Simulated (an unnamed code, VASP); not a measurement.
## BP in VASP and in the unnamed code

The input INCAR:

```
PREC = Accurate
ENCUT = 420
EDIFF = 1E-6
ISMEAR = 0
SIGMA = 0.1
LREAL = False
LASPH = True
NELM = 120
ALGO = Normal
ISIF = 2
LWAVE = False
LCHARG = False
LDIPOL = True
IDIPOL = 3
DIPOL = 0.5 0.5 0.500
GGA = PE
NBANDS = 11
GGA_COMPAT = False
NELMDL = -8
```

KPOINTS

```
Automatic mesh
0
Gamma
  6 6 1
```

File POSCAR:

```
BP
1.0
    3.2413774850      0.0000000000      0.0000000000
   -1.6206887425      2.8071152452      0.0000000000
    0.0000000000      0.0000000000     28.0000000000
B P
1 1
Direct
    0.3333333333      0.6666666667      0.5068214286
    0.6666666667      0.3333333333      0.4931785714
```

Input for the unnamed code:

```yaml
crystal:
  lattice:
    - [3.241377485, 0.0, 0.0]
    - [-1.6206887425, 2.8071152452, 0.0]
    - [0.0, 0.0, 28.0]
  atoms:
    - { symbol: B, position: [0.3333333333, 0.6666666667, 0.5068214286] }
    - { symbol: P, position: [0.6666666667, 0.3333333333, 0.4931785714] }
  periodic: [true, true, false]
basis:
  ecutwfc: 420
kpoints:
  mp_grid: { grid: [6, 6, 1] }
hamiltonian:
  xc: pbe
scf:
  occupations: { method: gaussian, width: 0.1 }
output:
  forces: true
  stress: true
  eigenvalues: true
```

Alike in both runs: task single point; functional PBE; k mesh 6 × 6 × 1; occupations gaussian, width 0.1 eV; no spin polarisation.

|  | VASP | unnamed code |
| --- | --- | --- |
| version | VASP 6.6.1 | unnamed code |
| potentials or method | VASP PAW PBE potentials, release 64 (B, P), cutoff 420 eV | scalar-relativistic, plane waves, PAW |
| valence electrons in the cell | 8 | 8 |

```csv
,VASP,unnamed code,unnamed code less VASP
gap on the k mesh at the Fermi level (eV),1.15,1.14,-0.014
least direct gap on the mesh (eV),1.15,1.14,-0.014
rms of the force components (eV/Å),0.759,0.759,-0.0006
```

Atom by atom the forces differ by 0.001 eV/Å (rms over components).

Time and hardware:

|  | VASP | unnamed code |
| --- | --- | --- |
| wall time | not given | 1.6 s |
| run on | 1 core | 1 thread |
| processor | Intel Xeon Platinum 8488C (Sapphire Rapids) | AMD EPYC 7R43 (Zen 3) |
| launch command | `mpirun -np 1 vasp_std > vasp.out` | `dft run input.yaml --threads 1 --pin off --max-ram 3072MiB --backend cpu --events-out ev --progress --plain --runs-dir out` |

Each run was timed once on a shared host, so it is rough. A run may also have computed things that aren't shown. The unnamed code was a development build.
